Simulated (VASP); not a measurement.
# B9H2N10 in VASP: single point with PBE+D3(BJ)

Aim: the single point of B9H2N10 with PBE+D3(BJ).

All numbers are computed with VASP 6.6.1; they aren't measurements. Logs are shortened: lines on timing, memory, paths and dates and some standing lists are left out, and cuts for length are marked.

## Step 1: The cell of the first run

The cell holds a slab with vacuum, 21 atoms: a = 7.530 Å, b = 7.530 Å, c = 12.000 Å, α = 90.00°, β = 90.00°, γ = 120.00°.

## Step 2: Single point, PBE+D3(BJ), collinear spin

INCAR reads:

```
ALGO = Normal
EDIFF = 1E-6
ENCUT = 520
GGA = PE
GGA_COMPAT = False
ISIF = 2
ISMEAR = -1
ISPIN = 2
IVDW = 12
LASPH = True
LCHARG = True
LELF = True
LORBIT = 11
LREAL = False
LVHAR = True
LWAVE = False
MAGMOM = 0 0 0 0 0 0 0 0 0 0 0 0 0 0 0 0 0 0 1 0 0
NBANDS = 60
NELM = 200
NELMDL = -8
PREC = Accurate
SIGMA = 0.05
```

KPOINTS reads:

```
k-points
0
Gamma
  2 2 1
```

POSCAR reads:

```
B9H2N10
1.0
    7.5300000000      0.0000000000      0.0000000000
   -3.7650000000      6.5211710000      0.0000000000
    0.0000000000      0.0000000000     12.0000000000
B N H
9 10 2
Direct
   -0.0092030505     -0.0051524488      0.0762333333
   -0.0020994660      0.3515779605      0.0765833333
   -0.0145468290      0.6615836328      0.1171166667
    0.3235587912     -0.0063485530      0.0802083333
    0.3295732977      0.3363046300      0.0575833333
    0.3200862164      0.6679015165      0.0775833333
    0.6593549327      0.0070232785      0.0685833333
    0.6600264657      0.3310755078      0.0718000000
    0.6477760099      0.6680088591      0.0720000000
    0.2063870323      0.1056558707      0.0630083333
    0.2150096992      0.4445213904      0.0684916667
    0.2102163724      0.7794765695      0.0982166667
    0.5428126114      0.1111763516      0.0735166667
    0.5450388250      0.4431719395      0.0633000000
    0.5345944674      0.7745541407      0.0742000000
    0.8809672626      0.1183223075      0.0653750000
    0.8774585580      0.4533234905      0.0822166667
    0.8698103852      0.7672701728      0.0881000000
    0.9408890994      0.6387503103      0.2447916667
    1.0584745063      0.7446515357      0.2920083333
    0.8068202565      0.6015023989      0.2816666667
```

Potentials or basis: VASP PAW PBE potentials, release 64 (B, N, H).

Run with:

```bash
$ cat potpaw_PBE.64/B/POTCAR potpaw_PBE.64/N/POTCAR potpaw_PBE.64/H/POTCAR > POTCAR
$ mpirun -np 1 vasp_std > vasp.out
```

OUTCAR:

```text
EDIFF = 1E-6
   ENCUT = 520
   GGA = PE
   ISIF = 2
   ISMEAR = -1
   ISPIN = 2
   IVDW = 12
   LASPH = True
   LORBIT = 11
   LREAL = False
   NELM = 200
   NELMDL = -8
   PREC = Accurate
 IVDW          = 12

 ion  position               nearest neighbor table
   1  0.991  0.995  0.076-  10 1.42  18 1.49  16 1.53
   2  0.998  0.352  0.077-  11 1.42  17 1.45  16 1.53
   3  0.985  0.662  0.117-  17 1.42  12 1.48  18 1.49  19 1.56
   4  0.324  0.994  0.080-  12 1.41  13 1.43  10 1.51
   5  0.330  0.336  0.058-  14 1.41  11 1.46  10 1.51
   6  0.320  0.668  0.078-  15 1.40  11 1.46  12 1.47
   7  0.659  0.007  0.069-  13 1.44  16 1.45  15 1.52
   8  0.660  0.331  0.072-  17 1.43  13 1.44  14 1.48
   9  0.648  0.668  0.072-  15 1.43  18 1.46  14 1.47
[... 8 lines left out ...]
  18  0.870  0.767  0.088-   9 1.46   3 1.49   1 1.49
  19  0.941  0.639  0.245-  21 1.01  20 1.02   3 1.56
  20  0.058  0.745  0.292-  19 1.02
  21  0.807  0.602  0.282-  19 1.01

  LATTYP: Found a hexagonal cell.
 ALAT       =     7.5300000000
 C/A-ratio  =     1.5936254980

  Lattice vectors:

 A1 = (   7.5300000000,   0.0000000000,   0.0000000000)
 A2 = (  -3.7650000000,   6.5211710000,   0.0000000000)
 A3 = (   0.0000000000,   0.0000000000,  12.0000000000)

Analysis of symmetry for initial positions (statically):
=====================================================================
 Subroutine PRICEL returns:
 Original cell was already a primitive cell.

 Routine SETGRP: Setting up the symmetry group for a
 hexagonal supercell.

 Subroutine GETGRP returns: Found  1 space group operations
 (whereof  1 operations were pure point group operations)
 out of a pool of 24 trial point group operations.

The static configuration has the point symmetry C_1 .

Analysis of symmetry for dynamics (positions and initial velocities):
=====================================================================
 Subroutine PRICEL returns:
 Original cell was already a primitive cell.

 Routine SETGRP: Setting up the symmetry group for a
 hexagonal supercell.

 Subroutine GETGRP returns: Found  1 space group operations
 (whereof  1 operations were pure point group operations)
 out of a pool of 24 trial point group operations.

The dynamic configuration has the point symmetry C_1 .

Analysis of structural, dynamic, and magnetic symmetry:
=====================================================================
 Subroutine PRICEL returns:
 Original cell was already a primitive cell.

 Routine SETGRP: Setting up the symmetry group for a
 hexagonal supercell.

 Subroutine GETGRP returns: Found  1 space group operations
 (whereof  1 operations were pure point group operations)
 out of a pool of 24 trial point group operations.

The overall configuration has the point symmetry C_1 .

 Subroutine INISYM returns: Found  1 space group operations
 (whereof  1 operations are pure point group operations),
 and found     1 'primitive' translations

----------------------------------------------------------------------------------------

                                     Primitive cell

  volume of cell :     589.2530

  direct lattice vectors                    reciprocal lattice vectors
     7.530000000  0.000000000  0.000000000     0.132802125  0.076673346  0.000000000
    -3.765000000  6.521171000  0.000000000     0.000000000  0.153346692  0.000000000
     0.000000000  0.000000000 12.000000000     0.000000000  0.000000000  0.083333333

  length of vectors
     7.530000000  7.529999748 12.000000000     0.153346687  0.153346692  0.083333333

  position of ions in fractional coordinates (direct lattice)
     0.990796950  0.994847551  0.076233333
     0.997900534  0.351577961  0.076583333
     0.985453171  0.661583633  0.117116667
     0.323558791  0.993651447  0.080208333
     0.329573298  0.336304630  0.057583333
[... 69 lines left out ...]
  0.000000  0.000000  0.000000      1.000000
  0.500000  0.000000  0.000000      1.000000
  0.000000  0.500000  0.000000      1.000000
  0.500000  0.500000  0.000000      1.000000
   k-points           NKPTS =      4   k-points in BZ     NKDIM =      4   number of bands    NBANDS=     60
   number of dos      NEDOS =    301   number of ions     NIONS =     21
   total plane-waves  NPLWV = 282240
   dimension x,y,z NGX =    56 NGY =   56 NGZ =   90
   dimension x,y,z NGXF=   112 NGYF=  112 NGZF=  180
   ions per type =               9  10   2
   NGX,Y,Z   is equivalent  to a cutoff of  12.36, 12.36, 12.47 a.u.
   NGXF,Y,Z  is equivalent  to a cutoff of  24.73, 24.73, 24.94 a.u.
 SYSTEM =  unknown system
   PREC   = accura    normal or accurate (medium, high low for compatibility)
   ISTART =      0    job   : 0-new  1-cont  2-samecut
   ICHARG =      2    charge: 1-file 2-atom 10-const
   ISPIN  =      2    spin polarized calculation?
   LNONCOLLINEAR =      F non collinear calculations
   LSORBIT =      F    spin-orbit coupling
   LASPH  =      T    aspherical Exc in radial PAW
   ENCUT  =  520.0 eV  38.22 Ry    6.18 a.u.  14.00 14.00 22.31*2*pi/ulx,y,z
   NELM   =    200;   NELMIN=  2; NELMDL= -8     # of ELM steps
   EDIFF  = 0.1E-05   stopping-criterion for ELM
   LREAL  =      F    real-space projection
   EDIFFG = 0.1E-04   stopping-criterion for IOM
   NSW    =      0    number of steps for IOM
   IBRION =     -1    ionic relax: 0-MD 1-quasi-New 2-CG
   NFREE  =      0    steps in history (QN), initial steepest desc. (CG)
   ISIF   =      2    stress and relaxation
   ISYM   =      2    0-nonsym 1-usesym 2-fastsym
   POTIM  = 0.5000    time-step for ionic-motion
   TEBEG  =    0.0;   TEEND  =   0.0 temperature during run
   PSTRESS=    0.0 pullay stress
   NELECT =      79.0000    total number of electrons
   NUPDOWN=      -1.0000    fix difference up-down
   EMIN   =  10.00;   EMAX   =-10.00  energy-range for DOS
   EFERMI =   0.00;   METHOD = LEGACY
   ISMEAR =    -1;   SIGMA  =   0.05  broadening in eV -4-tet -1-fermi 0-gaus
   EFERMI_NEDOS =   21; number of points for ismear=-14 and -15
   IALGO  =     38    algorithm
   IMIX   =      4    mixing-type and parameters
     AMIX     =   0.40;   BMIX     =  1.00
     AMIX_MAG =   1.60;   BMIX_MAG =  1.00
  volume/ion in A,a.u.               =      28.06       189.36
  Fermi-wavevector in a.u.,A,eV,Ry     =   0.837883  1.583369  9.551937  0.702048
  Thomas-Fermi vector in A             =   1.951846
   LORBIT       =     11    0 simple, 1 ext, 2 COOP (PROOUT), +10 PAW based schemes
   GGA     = PE    functional components
   LHFCALC =     F    Hartree Fock is set to
   AEXX    =    0.0000 exact exchange contribution
   IVDW    =    12    specifies the selected vdW correction
   LEPSILON=     F    determine dielectric tensor
   LRPA    =     F    only Hartree local field effects (RPA)
 spin polarized calculation
  energy-cutoff  :      520.00
  volume of cell :      589.25
 maximum number of plane-waves:     15874
   NGX = 29   NGY = 29   NGZ = 45

 number of electron      78.9999998 magnetization       0.9887606

 Free energy of the ion-electron system (eV)
  ---------------------------------------------------
  ext. energy  EPLUGINS =         0.00000000
  ---------------------------------------------------
  free energy    TOTEN  =      -170.67787515 eV

  energy without entropy =     -170.67197600  energy(sigma->0) =     -170.67492557

 E-fermi :  -2.7846     XC(G=0):  -3.8687

 val. band max:       -2.9706476290   @ k =   0.0000   0.0000   0.0000
 cond. band min:      -2.6060166884   @ k =   0.5000   0.5000   0.0000
 fundamental gap:      0.3646309406
 Fermi energy:        -2.7845589966

 spin component 1

 k-point     1 :       0.0000    0.0000    0.0000
  band No.  band energies     occupation
      1     -20.9246      1.00000
      2     -19.8741      1.00000
      3     -18.9915      1.00000
      4     -18.8580      1.00000
      5     -18.8059      1.00000
      6     -18.6952      1.00000
[... 205 lines left out ...]
     50       3.4463      0.00000
     51       3.6797      0.00000
 Fermi energy:        -2.7845589966

 spin component 2

 k-point     1 :       0.0000    0.0000    0.0000
  band No.  band energies     occupation
      1     -20.8101      1.00000
      2     -19.5727      1.00000
      3     -18.9678      1.00000
      4     -18.8157      1.00000
      5     -18.7399      1.00000
      6     -18.6039      1.00000
[... 205 lines left out ...]
     50       3.4989      0.00000
     51       3.7561      0.00000
 [bands above 51 left out]

------------------------ aborting loop because EDIFF is reached ----------------------------------------

 Edisp (eV)   -1.57730

 E8    (eV) :    -0.4930

  FORCE on cell =-STRESS in cart. coord.  units (eV):
  Direction    XX          YY          ZZ          XY          YZ          ZX
  --------------------------------------------------------------------------------------
  -------------------------------------------------------------------------------------
  Total       1.91965    -0.41983     2.90441     2.96006     2.64323    -0.00496
  in kB       5.21951    -1.14151     7.89710     8.04841     7.18695    -0.01349
  external pressure =        3.99 kB  Pullay stress =        0.00 kB

 VOLUME and BASIS-vectors are now :
 -----------------------------------------------------------------------------
  energy-cutoff  :      520.00
  volume of cell :      589.25
      direct lattice vectors                 reciprocal lattice vectors
     7.530000000  0.000000000  0.000000000     0.132802125  0.076673346  0.000000000
    -3.765000000  6.521171000  0.000000000     0.000000000  0.153346692  0.000000000
     0.000000000  0.000000000 12.000000000     0.000000000  0.000000000  0.083333333

 POSITION                                       TOTAL-FORCE (eV/Angst)
 -----------------------------------------------------------------------------------
      3.71510      6.48757      0.91480        -2.199337      0.711013     -0.716273
      6.19050      2.29270      0.91900        -0.701974     -3.075958     -1.033030
      4.92960      4.31430      1.40540        -0.991915      0.781430      0.755196
     -1.30470      6.47977      0.96250        -1.942240      0.923931     -0.495726
      1.21550      2.19310      0.69100        -1.694412     -1.876821      0.824846
     -0.10440      4.35550      0.93100        -1.195195     -0.509300      0.554850
[... 13 lines left out ...]
     -2.36330      4.85600      3.50410         0.056552      0.181378      0.402311
      3.81070      3.92250      3.38000        -0.673676     -0.337177      0.000606
 -----------------------------------------------------------------------------------
    total drift:                               -0.000730      0.000718      0.000086

  FREE ENERGIE OF THE ION-ELECTRON SYSTEM (eV)
  ---------------------------------------------------
  free  energy   TOTEN  =      -172.2551725395 eV

  energy  without entropy=     -172.2492733939  energy(sigma->0) =     -172.25222297

 total charge

# of ion       s       p       d       tot
------------------------------------------
    1        0.724   1.357   0.000   2.080
    2        0.731   1.377   0.000   2.108
    3        0.721   1.527   0.000   2.248
    4        0.741   1.417   0.000   2.158
    5        0.736   1.400   0.000   2.136
    6        0.749   1.445   0.000   2.194
[... 13 lines left out ...]
   20        0.647   0.084   0.000   0.731
   21        0.653   0.090   0.000   0.743
--------------------------------------------------
tot         20.214  40.455   0.000  60.670

 magnetization (x)

# of ion       s       p       d       tot
------------------------------------------
    1       -0.002  -0.003   0.000  -0.005
    2       -0.000  -0.000   0.000  -0.001
    3       -0.003  -0.007   0.000  -0.010
    4       -0.000  -0.001   0.000  -0.002
    5       -0.001  -0.002   0.000  -0.003
    6       -0.000  -0.001   0.000  -0.001
[... 13 lines left out ...]
   20       -0.007   0.006   0.000  -0.001
   21       -0.006   0.005   0.000  -0.001
--------------------------------------------------
tot          0.005   0.681   0.000   0.685
```

It took 8.8 min on 1 thread of Oxide Virtual Turin-like, shared host; peak memory 0.88 GiB.

Results:

```
Free energy                                           : -172.2552 eV
Largest force                                         : 4.560 eV/Å
Band gap on the k mesh                                : 0.36 eV (least direct gap 0.52 eV)
Net moment                                            : 0.99 μB per cell
Site moments                                          : B -0.01, -0.00, +0.00 (each value once); N +0.03, +0.01, +0.02, +0.21, +0.36 (each value once); H -0.00 μB
Valence electrons inside the program's atomic spheres : B 2.08, 2.11, 2.25, 2.16, 2.14, 2.19 (each value once); N 3.96, 4.01, 4.02, 4.04, 3.92, 4.05, 3.94, 3.90 (each value once); H 0.73, 0.74
Dispersion energy per atom                            : -0.075 eV
```

Forces on the atoms (eV/Å):
```
B   -2.199  0.711 -0.716
B   -0.702 -3.076 -1.033
B   -0.992  0.781  0.755
B   -1.942  0.924 -0.496
B   -1.694 -1.877  0.825
B   -1.195 -0.509  0.555
B    0.188 -1.114  0.689
B   -1.146  1.197 -0.157
B    0.967 -1.207  0.335
N    1.970  0.688  0.625
N   -0.165  1.239  0.137
N    1.533 -0.592 -0.605
N    1.055 -0.008 -0.277
N    0.462  0.631  0.055
N    2.203  2.452 -0.688
N    0.605 -0.547  0.693
N    1.948 -3.776 -1.655
N   -1.219  3.065 -0.734
N    0.941  1.175  1.290
H    0.057  0.181  0.402
H   -0.674 -0.337  0.001
```

Caveat: the k points lie up to 0.48 Å⁻¹ apart; the atoms stand as in a frame of molecular dynamics; there is no dipole correction, which matters where the two faces differ.
